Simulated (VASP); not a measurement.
A run of VASP 6.6.1 is set up as follows.

INCAR

```
SYSTEM = Cs3TeP3
PREC = Accurate ; ENCUT = 500
EDIFF = 1E-6 ; ISMEAR = 0
SIGMA = 0.2 ; LREAL = .False.
LASPH = .True. ; NELM = 120
ALGO = Normal ; ISIF = 2
LWAVE = .False. ; LCHARG = .True.
GGA = PE ; LELF = .True.
LVHAR = .True. ; NBANDS = 33
GGA_COMPAT = .False.
```

The input KPOINTS:

```
Automatic mesh
0
Gamma
  3 3 2
  0 0 0
```

File POSCAR:

```
Cs3TeP3
1.0
    6.2976886572     -0.0000000030      0.0000000000
   -3.1488443260      5.4539583638      0.0000000000
    0.0000000000      0.0000000000      6.9058337336
Cs Te P
3 1 3
Direct
    0.3333333333      0.6666666667      0.0997169550
    0.6666666667      0.3333333333      0.9002830450
    0.0000000000      0.0000000000      0.0000000000
    0.0000000000      0.0000000000      0.5000000000
    0.5000000000      0.0000000000      0.5000000000
    0.0000000000      0.5000000000      0.5000000000
    0.5000000000      0.5000000000      0.5000000000
```

Potentials or basis: VASP PAW PBE potentials, release 64 (Cs_sv, Te, P).

Run with:

```bash
$ cat potpaw_PBE.64/Cs_sv/POTCAR potpaw_PBE.64/Te/POTCAR potpaw_PBE.64/P/POTCAR > POTCAR
$ mpirun -np 1 vasp_std > vasp.out
```

**Question.** Estimate the pressure.

**Answer.** 0.0 GPa.

**Question.** What does it give for the band gap on the k mesh?

**Answer.** Zero (bands 24 and 25 overlap by 1.58 eV).

**Question.** Predict the largest force.

**Answer.** 0.038 eV/Å.

Forces on the atoms (eV/Å):
```
Cs   0.000  0.000  0.038
Cs   0.000  0.000 -0.038
Cs   0.000  0.000  0.000
Te   0.000  0.000  0.000
P    0.000  0.000  0.000
P    0.000  0.000  0.000
P    0.000  0.000  0.000
```

Caveat: the k points lie up to 0.45 Å⁻¹ apart, too coarse for converged energies and pressures of a metal; spin-orbit coupling is left out, which moves the levels of the heavy elements.

Run time: the PBE single point behind this (7 atoms in its input) needed 62 s on one MPI rank of Intel Xeon 8481C. The host was shared with other jobs.
